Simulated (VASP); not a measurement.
# Mo60S119 (a cell with a defect) in VASP: further runs

The runs below take Mo60S119 (a cell with a defect) through single point, with PBE.

Program: VASP 6.6.1. These are calculated values, not measurements. Logs are shortened: lines on timing, memory, paths and dates and some standing lists are left out, and cuts for length are marked.

**1. The cell of the first run**

The cell holds a defect, 179 atoms: a = 15.612 Å, b = 16.224 Å, c = 12.083 Å, α = 90.00°, β = 90.00°, γ = 90.00°.

**2. Single point, PBE**

File INCAR:

```
ALGO = Normal
EDIFF = 1E-6
ENCUT = 400
GGA = PE
GGA_COMPAT = False
ISIF = 2
ISMEAR = -1
LASPH = True
LCHARG = False
LREAL = Auto
LUSENCCL = False
LWAVE = False
NBANDS = 872
NELM = 120
PREC = Accurate
SIGMA = 0.01
```

File KPOINTS:

```
k-points
0
Gamma
  1 1 1
```

File POSCAR:

```
Mo60S119
1.0
   15.6116446600      0.0000001422      0.0000000000
   -0.0000001477     16.2240970400      0.0000000000
    0.0000000000      0.0000000000     12.0827026900
Mo S
60 119
Direct
    0.0000736083      0.2223278845      0.2514410568
    0.1002544581      0.0557762529      0.2512163241
   -0.0000009770      0.1111386295      0.7502443869
    0.1000415639      0.2778176459      0.7496957656
    0.0002848291      0.5551313982      0.2504344965
    0.1009321998      0.3888294508      0.2508673770
[... 171 lines left out ...]
    0.7995787179      0.7775713161      0.1205308114
    0.8998450620      0.9443857480      0.1209011954
```

Potentials or basis: VASP PAW PBE potentials, release 64 (Mo_sv, S).

Started as:

```console
$ cat potpaw_PBE.64/Mo_sv/POTCAR potpaw_PBE.64/S/POTCAR > POTCAR
$ mpirun -np 1 vasp_gam > vasp.out
```

OUTCAR:

```text
EDIFF = 1E-6
   ENCUT = 400
   GGA = PE
   ISIF = 2
   ISMEAR = -1
   LASPH = True
   LREAL = Auto
   NELM = 120
   PREC = Accurate

 ion  position               nearest neighbor table
   1  0.000  0.222  0.251-  68 2.39  63 2.39  67 2.39 163 2.39 159 2.39  64 2.40   2 3.12  54 3.12
                            50 3.13   6 3.13  13 3.13  49 3.13
   2  0.100  0.056  0.251-  91 2.39  63 2.39  67 2.39  84 2.39  80 2.39  87 2.40  14 3.12   1 3.12
                            50 3.13   9 3.13  21 3.13  13 3.13
   3  1.000  0.111  0.750- 157 2.39  62 2.39  61 2.39  66 2.39  65 2.39 161 2.39  60 3.12   4 3.12
                            52 3.12  15 3.12  51 3.12  12 3.12
   4  0.100  0.278  0.750-  61 2.39  74 2.39  89 2.39  85 2.39  70 2.39  65 2.39  19 3.12   7 3.12
                            16 3.12  15 3.12   3 3.12  52 3.12
   5  0.000  0.555  0.250-  75 2.39  71 2.39  72 2.39  76 2.39 167 2.39 171 2.40  54 3.12  10 3.12
                             6 3.12  58 3.13  53 3.14  17 3.14
   6  0.101  0.389  0.251-  68 2.39  64 2.39  71 2.40  75 2.40  99 2.40  95 2.42  13 3.10  17 3.11
                             5 3.12   1 3.13  54 3.14  18 3.16
   7  0.000  0.444  0.750- 165 2.39  74 2.39  69 2.39  73 2.39 169 2.39  70 2.39   8 3.12  56 3.12
                            52 3.12   4 3.12  55 3.12  19 3.12
   8  0.100  0.611  0.750-  97 2.39  69 2.39  78 2.39  73 2.39  82 2.39  93 2.39  23 3.12   7 3.12
                            19 3.12  20 3.12  11 3.12  56 3.12
   9  0.000  0.889  0.251-  84 2.39 175 2.39  79 2.39 179 2.39  83 2.39  80 2.39  21 3.13  58 3.13
                            50 3.13  57 3.13  10 3.13   2 3.13
  10  0.100  0.722  0.250- 107 2.39  72 2.39 103 2.39  76 2.39  79 2.39  83 2.39   5 3.12  21 3.12
                            22 3.12   9 3.13  58 3.13  17 3.14
  11  0.000  0.778  0.750-  77 2.39  82 2.39 173 2.39 177 2.39  78 2.39  81 2.39  56 3.12  12 3.12
                            59 3.12  23 3.12   8 3.12  60 3.12
  12  0.100  0.944  0.750-  77 2.39  62 2.39 105 2.39  81 2.39 101 2.39  66 2.39  24 3.12  11 3.12
                            60 3.12  15 3.12  23 3.12   3 3.12
  13  0.201  0.223  0.251-  68 2.39  64 2.39  87 2.39  91 2.40  92 2.40  88 2.42   6 3.10  25 3.11
                            14 3.12   1 3.13   2 3.13  18 3.15
  14  0.300  0.056  0.251-  87 2.39  91 2.39 111 2.39 115 2.39 108 2.40 104 2.40  26 3.12   2 3.12
                            13 3.12  33 3.13  21 3.13  25 3.14
  15  0.200  0.111  0.750-  62 2.39  86 2.39  89 2.39  90 2.39  66 2.39  85 2.39  27 3.12   4 3.12
                            24 3.12   3 3.12  12 3.12  16 3.12
  16  0.300  0.278  0.749-  85 2.39 109 2.39  98 2.39 113 2.39  89 2.39  94 2.40  28 3.12  31 3.12
                            19 3.12   4 3.12  27 3.12  15 3.12
  17  0.202  0.554  0.248-  95 2.38  96 2.38  99 2.40 100 2.40  76 2.40  72 2.40  18 3.09  29 3.09
                             6 3.11  22 3.11  10 3.14   5 3.14
  18  0.303  0.391  0.246- 122 2.36  92 2.38  99 2.38  88 2.38  95 2.38  29 3.02  30 3.02  17 3.09
                            25 3.09  13 3.15   6 3.16
  19  0.200  0.444  0.749-  70 2.39  98 2.39  93 2.39  97 2.39  74 2.39  94 2.40  20 3.12  31 3.12
                            16 3.12   4 3.12   8 3.12   7 3.12
  20  0.300  0.611  0.749- 120 2.39  93 2.39 102 2.39  97 2.39 106 2.39 117 2.40  19 3.12  31 3.12
                            32 3.12   8 3.12  35 3.12  23 3.12
  21  0.200  0.889  0.251- 104 2.39 108 2.39  80 2.39  84 2.39 107 2.39 103 2.40  33 3.12  10 3.12
                             9 3.13   2 3.13  14 3.13  22 3.14
[... 195 lines left out ...]
 178  0.800  0.778  0.121-  58 2.39  57 2.39  46 2.39
 179  0.900  0.944  0.121-   9 2.39  50 2.39  57 2.39

  LATTYP: Found a simple orthorhombic cell.
 ALAT       =    12.0827026900
 B/A-ratio  =     1.2920656132
 C/A-ratio  =     1.3427539729

  Lattice vectors:

 A1 = (   0.0000000000,   0.0000000000,  12.0827026900)
 A2 = (  15.6116446600,   0.0000001422,   0.0000000000)
 A3 = (  -0.0000001477,  16.2240970400,   0.0000000000)

Analysis of symmetry for initial positions (statically):
=====================================================================
 Subroutine PRICEL returns:
 Original cell was already a primitive cell.

 Routine SETGRP: Setting up the symmetry group for a
 simple orthorhombic supercell.

 Subroutine GETGRP returns: Found  1 space group operations
 (whereof  1 operations were pure point group operations)
 out of a pool of  8 trial point group operations.

The static configuration has the point symmetry C_1 .

Analysis of symmetry for dynamics (positions and initial velocities):
=====================================================================
 Subroutine PRICEL returns:
 Original cell was already a primitive cell.

 Routine SETGRP: Setting up the symmetry group for a
 simple orthorhombic supercell.

 Subroutine GETGRP returns: Found  1 space group operations
 (whereof  1 operations were pure point group operations)
 out of a pool of  8 trial point group operations.

The dynamic configuration has the point symmetry C_1 .

 Subroutine INISYM returns: Found  1 space group operations
 (whereof  1 operations are pure point group operations),
 and found     1 'primitive' translations

----------------------------------------------------------------------------------------

                                     Primitive cell

  volume of cell :    3060.3654

  direct lattice vectors                    reciprocal lattice vectors
    15.611644660  0.000000142  0.000000000     0.064054750  0.000000001 -0.000000000
    -0.000000148 16.224097040  0.000000000    -0.000000001  0.061636712  0.000000000
     0.000000000  0.000000000 12.082702690     0.000000000 -0.000000000  0.082762940

  length of vectors
    15.611644660 16.224097040 12.082702690     0.064054750  0.061636712  0.082762940

  position of ions in fractional coordinates (direct lattice)
     0.000073608  0.222327884  0.251441057
     0.100254458  0.055776253  0.251216324
     0.999999023  0.111138629  0.750244387
     0.100041564  0.277817646  0.749695766
     0.000284829  0.555131398  0.250434496
     0.100932200  0.388829451  0.250867377
[... 103 lines left out ...]
     0.500016277  0.055506305  0.619708454
     0.399832832  0.113058795  0.379853324
   k-points           NKPTS =      1   k-points in BZ     NKDIM =      1   number of bands    NBANDS=    872
   number of dos      NEDOS =    301   number of ions     NIONS =    179
   total plane-waves  NPLWV = 933120
   dimension x,y,z NGX =   108 NGY =  108 NGZ =   80
   dimension x,y,z NGXF=   216 NGYF=  216 NGZF=  160
   ions per type =              60 119
   NGX,Y,Z   is equivalent  to a cutoff of  11.50, 11.07, 11.01 a.u.
   NGXF,Y,Z  is equivalent  to a cutoff of  23.00, 22.13, 22.01 a.u.
 SYSTEM =  unknown system
   PREC   = accura    normal or accurate (medium, high low for compatibility)
   ISTART =      0    job   : 0-new  1-cont  2-samecut
   ICHARG =      2    charge: 1-file 2-atom 10-const
   ISPIN  =      1    spin polarized calculation?
   LNONCOLLINEAR =      F non collinear calculations
   LSORBIT =      F    spin-orbit coupling
   LASPH  =      T    aspherical Exc in radial PAW
   ENCUT  =  400.0 eV  29.40 Ry    5.42 a.u.  25.46 26.46 19.70*2*pi/ulx,y,z
   NELM   =    120;   NELMIN=  2; NELMDL= -5     # of ELM steps
   EDIFF  = 0.1E-05   stopping-criterion for ELM
   LREAL  =      T    real-space projection
   EDIFFG = 0.1E-04   stopping-criterion for IOM
   NSW    =      0    number of steps for IOM
   IBRION =     -1    ionic relax: 0-MD 1-quasi-New 2-CG
   NFREE  =      0    steps in history (QN), initial steepest desc. (CG)
   ISIF   =      2    stress and relaxation
   ISYM   =      2    0-nonsym 1-usesym 2-fastsym
   POTIM  = 0.5000    time-step for ionic-motion
   TEBEG  =    0.0;   TEEND  =   0.0 temperature during run
   PSTRESS=    0.0 pullay stress
   NELECT =    1554.0000    total number of electrons
   NUPDOWN=      -1.0000    fix difference up-down
   EMIN   =  10.00;   EMAX   =-10.00  energy-range for DOS
   EFERMI =   0.00;   METHOD = LEGACY
   ISMEAR =    -1;   SIGMA  =   0.01  broadening in eV -4-tet -1-fermi 0-gaus
   EFERMI_NEDOS =   21; number of points for ismear=-14 and -15
   IALGO  =     38    algorithm
   IMIX   =      4    mixing-type and parameters
     AMIX     =   0.40;   BMIX     =  1.00
     AMIX_MAG =   1.60;   BMIX_MAG =  1.00
  volume/ion in A,a.u.               =      17.10       115.38
  Fermi-wavevector in a.u.,A,eV,Ry     =   1.306073  2.468120 23.209176  1.705826
  Thomas-Fermi vector in A             =   2.436899
   LORBIT       =      0    0 simple, 1 ext, 2 COOP (PROOUT), +10 PAW based schemes
   GGA     = PE    functional components
   LHFCALC =     F    Hartree Fock is set to
   AEXX    =    0.0000 exact exchange contribution
   IVDW    =     0    specifies the selected vdW correction
   LEPSILON=     F    determine dielectric tensor
   LRPA    =     F    only Hartree local field effects (RPA)
 non-spin polarized calculation
  energy-cutoff  :      400.00
  volume of cell :     3060.37
 maximum number of plane-waves:     27791
 NGX is ok and might be reduce to   108

 number of electron    1554.0000430 magnetization

 Free energy of the ion-electron system (eV)
  ---------------------------------------------------
  ext. energy  EPLUGINS =         0.00000000
  ---------------------------------------------------
  free energy    TOTEN  =     -1296.77372020 eV

  energy without entropy =    -1296.77372020  energy(sigma->0) =    -1296.77372020

 E-fermi :   8.3548     XC(G=0): -11.0797

 val. band max:        8.0663652368   @ k =   0.0000   0.0000   0.0000
 cond. band min:       8.6576937575   @ k =   0.0000   0.0000   0.0000
 fundamental gap:      0.5913285207
 Fermi energy:         8.3547758292

 k-point     1 :       0.0000    0.0000    0.0000
  band No.  band energies     occupation
      1     -53.3968      2.00000
      2     -53.3941      2.00000
      3     -53.3912      2.00000
      4     -53.3870      2.00000
      5     -53.3862      2.00000
      6     -53.3823      2.00000
[... 781 lines left out ...]
    788       9.2012      0.00000
    789       9.2273      0.00000
 [bands above 789 left out]

------------------------ aborting loop because EDIFF is reached ----------------------------------------

  FORCE on cell =-STRESS in cart. coord.  units (eV):
  Direction    XX          YY          ZZ          XY          YZ          ZX
  --------------------------------------------------------------------------------------
  -------------------------------------------------------------------------------------
  Total      116.0913757    116.6322770     92.9041532      0.0275967      0.0057201     -0.0007553
  in kB       60.7767199     61.0598952     48.6376328      0.0144476      0.0029946     -0.0003954
  external PRESSURE =      56.8247493 kB  Pullay stress =       0.0000000 kB

 VOLUME and BASIS-vectors are now :
 -----------------------------------------------------------------------------
  energy-cutoff  :      400.00
  volume of cell :     3060.37
      direct lattice vectors                 reciprocal lattice vectors
    15.611644660  0.000000142  0.000000000     0.064054750  0.000000001 -0.000000000
    -0.000000148 16.224097040  0.000000000    -0.000000001  0.061636712  0.000000000
     0.000000000  0.000000000 12.082702690     0.000000000 -0.000000000  0.082762940

 POSITION                                       TOTAL-FORCE (eV/Angst)
 -----------------------------------------------------------------------------------
      0.00115      3.60707      3.03809        -0.000927      0.000465     -0.000935
      1.56514      0.90492      3.03537         0.000058     -0.000763     -0.001354
     15.61163      1.80312      9.06498         0.000117      0.000346      0.001525
      1.56181      4.50734      9.05835         0.000093      0.000304      0.001455
      0.00445      9.00651      3.02593        -0.000611      0.000074     -0.000828
      1.57572      6.30841      3.03116        -0.000911     -0.000140     -0.002584
[... 171 lines left out ...]
     12.48274     12.61539      1.45634         0.000672     -0.000012      0.012287
     14.04806     15.32181      1.46081         0.000190      0.000316      0.012316
 -----------------------------------------------------------------------------------
    total drift:                                0.003440      0.004901     -0.000461

  FREE ENERGIE OF THE ION-ELECTRON SYSTEM (eV)
  ---------------------------------------------------
  free  energy   TOTEN  =     -1296.7737201974 eV

  energy  without entropy=    -1296.7737201974  energy(sigma->0) =    -1296.77372020
```

Run time: 7.6 min. Hardware: 1 × NVIDIA H100 80GB with 1 thread of AMD EPYC 7R13 (Zen 3), shared host; peak memory 2.4 GiB.

Results:

| Item | Value |
| --- | --- |
| Free energy | -1296.7737 eV |
| Pressure | 5.7 GPa |
| Largest force | 0.018 eV/Å |

Stress tensor (GPa, compression positive):
```
6.08 0.00 0.00
0.00 6.11 0.00
0.00 0.00 4.86
```

Caveat: the k points lie up to 0.52 Å⁻¹ apart.

**3. Single point, PBE**

INCAR is that of step 2.

KPOINTS is that of step 2.

File POSCAR:

```
Mo60S119
1.0
   15.6116446600      0.0000001400      0.0000000000
   -0.0000001500     16.2240970400      0.0000000000
    0.0000000000      0.0000000000     12.0827026900
Mo S
60 119
Direct
    0.0001853603      0.2223576408      0.2482965008
    0.1003577970      0.0557961985      0.2485467402
   -0.0000348784      0.1111837750      0.7494399949
    0.1000158233      0.2778701554      0.7499777265
    0.0003919252      0.5551567077      0.2492989477
    0.1010533717      0.3888626682      0.2488531800
[... 171 lines left out ...]
    0.7996524218      0.7771882891      0.1192308682
    0.8999468557      0.9441185140      0.1187557901
```

Potentials or basis: VASP PAW PBE potentials, release 64 (Mo_sv, S).

Started as:

```console
$ cat potpaw_PBE.64/Mo_sv/POTCAR potpaw_PBE.64/S/POTCAR > POTCAR
$ mpirun -np 1 vasp_gam > vasp.out
```

Wall time 7.6 min (1 × NVIDIA H100 80GB with 1 thread of AMD EPYC 7R13 (Zen 3), shared host); peak memory 2.3 GiB.

It converged, with:

```
Free energy   : -1296.7738 eV
Pressure      : 5.7 GPa
Largest force : 0.014 eV/Å
```

Stress tensor (GPa, compression positive):
```
6.08 0.00 0.00
0.00 6.11 0.00
0.00 0.00 4.86
```

Levels at points of the mesh, in eV from the Fermi level:
```tsv
k point	band 773	band 774	band 775	band 776	band 777	band 778	band 779	band 780	band 781	band 782
(0.00, 0.00, 0.00)	-1.07	-0.96	-0.96	-0.92	-0.27	0.32	0.33	0.59	0.61	0.69
```

Caveat: the k points lie up to 0.52 Å⁻¹ apart.

**4. Single point, PBE**

File INCAR:

```
SYSTEM = Mo60S119
PREC = Accurate
ENCUT = 400
EDIFF = 1E-6
ISMEAR = -1
SIGMA = 0.01
LREAL = Auto
LASPH = .True.
NELM = 120
ALGO = Normal
ISIF = 2
LWAVE = .False.
LCHARG = .False.
GGA = PE
NBANDS = 872
GGA_COMPAT = .False.
LUSENCCL = .False.
```

File KPOINTS:

```
regular mesh
0
Gamma
  1 1 1
  0 0 0
```

File POSCAR:

```
Mo60S119
1.0
   15.6116446600      0.0000001400      0.0000000000
   -0.0000001500     16.2240970400      0.0000000000
    0.0000000000      0.0000000000     12.0827026900
Mo S
60 119
Direct
    0.0000736010      0.2223278738      0.2514410954
    0.1002544602      0.0557762311      0.2512163113
   -0.0000009598      0.1111386351      0.7502443975
    0.1000415444      0.2778176792      0.7496957620
    0.0002848568      0.5551314183      0.2504345325
    0.1009322267      0.3888294658      0.2508673827
[... 171 lines left out ...]
    0.7995787368      0.7775713408      0.1205308148
    0.8998450482      0.9443857391      0.1209011789
```

Potentials or basis: VASP PAW PBE potentials, release 64 (Mo_sv, S).

Started as:

```console
$ cat potpaw_PBE.64/Mo_sv/POTCAR potpaw_PBE.64/S/POTCAR > POTCAR
$ mpirun -np 1 vasp_gam > vasp.out
```

OUTCAR:

```text
SYSTEM = Mo60S119
   PREC = Accurate
   ENCUT = 400
   EDIFF = 1E-6
   ISMEAR = -1
   LREAL = Auto
   LASPH = .True.
   NELM = 120
   ISIF = 2
   GGA = PE

 ion  position               nearest neighbor table
   1  0.000  0.222  0.251-  68 2.39  63 2.39  67 2.39 163 2.39 159 2.39  64 2.40   2 3.12  54 3.12
                            50 3.13   6 3.13  13 3.13  49 3.13
   2  0.100  0.056  0.251-  91 2.39  63 2.39  67 2.39  84 2.39  80 2.39  87 2.40  14 3.12   1 3.12
                            50 3.13   9 3.13  21 3.13  13 3.13
   3  1.000  0.111  0.750- 157 2.39  62 2.39  61 2.39  66 2.39  65 2.39 161 2.39  60 3.12   4 3.12
                            52 3.12  15 3.12  51 3.12  12 3.12
[... 1276 lines left out ...]
  in kB       60.7766951     61.0598553     48.6376068      0.0144502      0.0029993     -0.0003743
  external PRESSURE =      56.8247191 kB  Pullay stress =       0.0000000 kB

 VOLUME and BASIS-vectors are now :
 -----------------------------------------------------------------------------
  energy-cutoff  :      400.00
  volume of cell :     3060.37
      direct lattice vectors                 reciprocal lattice vectors
    15.611644660  0.000000140  0.000000000     0.064054750  0.000000001 -0.000000000
    -0.000000150 16.224097040  0.000000000    -0.000000001  0.061636712  0.000000000
     0.000000000  0.000000000 12.082702690     0.000000000 -0.000000000  0.082762940

 POSITION                                       TOTAL-FORCE (eV/Angst)
 -----------------------------------------------------------------------------------
      0.00115      3.60707      3.03809        -0.000924      0.000476     -0.000951
      1.56514      0.90492      3.03537         0.000060     -0.000749     -0.001351
     15.61163      1.80312      9.06498         0.000111      0.000342      0.001517
      1.56181      4.50734      9.05835         0.000106      0.000289      0.001462
      0.00445      9.00651      3.02593        -0.000614      0.000066     -0.000850
      1.57572      6.30841      3.03116        -0.000918     -0.000149     -0.002596
[... 171 lines left out ...]
     12.48274     12.61539      1.45634         0.000669     -0.000014      0.012285
     14.04806     15.32181      1.46081         0.000197      0.000319      0.012312
 -----------------------------------------------------------------------------------
    total drift:                                0.003457      0.004958     -0.000417

  FREE ENERGIE OF THE ION-ELECTRON SYSTEM (eV)
  ---------------------------------------------------
  free  energy   TOTEN  =     -1296.7737201210 eV

  energy  without entropy=    -1296.7737201210  energy(sigma->0) =    -1296.77372012
```

OSZICAR:

```text
N       E                     dE             d eps       ncg     rms          rms(c)
DAV:   1     0.195471104085E+05    0.19547E+05   -0.83871E+05  1968   0.148E+03
DAV:   2     0.743323101475E+03   -0.18804E+05   -0.18335E+05  2120   0.460E+02
DAV:   3    -0.125612520651E+04   -0.19994E+04   -0.19241E+04  2160   0.129E+02
[... 11 lines left out ...]
DAV:  15    -0.129677366116E+04   -0.73255E-04   -0.71250E-04  2264   0.348E-02    0.244E-01
DAV:  16    -0.129677371816E+04   -0.57003E-04   -0.33634E-04  2216   0.225E-02    0.124E-01
DAV:  17    -0.129677371831E+04   -0.15220E-06   -0.10877E-04  2288   0.138E-02    0.752E-02
DAV:  18    -0.129677371949E+04   -0.11831E-05   -0.54494E-05  2304   0.857E-03    0.323E-02
DAV:  19    -0.129677372087E+04   -0.13725E-05   -0.10731E-05  1960   0.411E-03    0.124E-02
DAV:  20    -0.129677372012E+04    0.74500E-06   -0.25410E-06  1336   0.211E-03
   1 F= -.12967737E+04 E0= -.12967737E+04  d E =-.234074E-12
```

Run time: 7.8 min. Hardware: 1 × NVIDIA H100 80GB with 1 thread of AMD EPYC 7R13 (Zen 3), shared host; peak memory 2.3 GiB.

Results:

```yaml
Free_energy: -1296.7737 eV
Pressure: 5.7 GPa
Largest_force: 0.018 eV/Å
```

Caveat: the k points lie up to 0.52 Å⁻¹ apart.

(Part 1 of 2 ends here.)
